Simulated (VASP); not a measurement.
Wanted: the native input for a VASP 6.6.1 run.

```
Task                   : single point
Functional             : PBE
Potentials or basis    : VASP PAW PBE potentials, release 64 (Er, O)
Cutoff                 : 800 eV
k mesh                 : 6 × 6 × 6
Occupations            : gaussian, width 0.1 eV
Spin                   : no spin polarisation
Dipole correction      : no
Second try             : not_converged
Further INCAR settings : ALGO = All; EDIFF = 1e-06; NBANDS = 21
```

The structure of ErO lies in POSCAR:

```
ErO
1.0
    3.4612866200      0.0000000000      0.0000000000
    0.0000000000      3.4612866200      0.0000000000
    0.0000000000      0.0000000000      3.4612866200
Er O
1 1
Direct
    0.0000000000      0.0000000000      0.0000000000
    0.5000000000      0.5000000000      0.5000000000
```

The cell was generated, and may not be a known phase.

The input as run:

INCAR

```
SYSTEM = ErO
PREC = Accurate
ENCUT = 800
EDIFF = 1E-6
ISMEAR = 0
SIGMA = 0.1
LREAL = .False.
LASPH = .True.
NELM = 300
ALGO = All
ISIF = 2
LWAVE = .False.
LCHARG = .True.
GGA = PE
LVHAR = .True.
NBANDS = 21
GGA_COMPAT = .False.
LMAXMIX = 6
ISEARCH = 1
KPAR = 4
```

KPOINTS

```
Automatic mesh
0
Gamma
  6 6 6
  0 0 0
```

Potentials or basis: VASP PAW PBE potentials, release 64 (Er, O).

Run with:

```sh
$ cat potpaw_PBE.64/Er/POTCAR potpaw_PBE.64/O/POTCAR > POTCAR
$ mpirun -np 4 vasp_std > vasp.out
```

Results of the run:

```
Pressure               : -18.1 GPa
Band gap on the k mesh : zero (bands 14 and 15 overlap by 0.09 eV)
```

Caveat: the cell stands under tension; spin-orbit coupling is left out, which moves the levels of the heavy elements; the run has no spin polarisation; semilocal functionals describe open f shells poorly, which spoils levels, moments and volumes.

Run time: 22 s on 4 MPI ranks on AMD EPYC 9R45 96-Core Processor (Zen 5), with other jobs on the host, peak memory 0.2 GiB a rank.
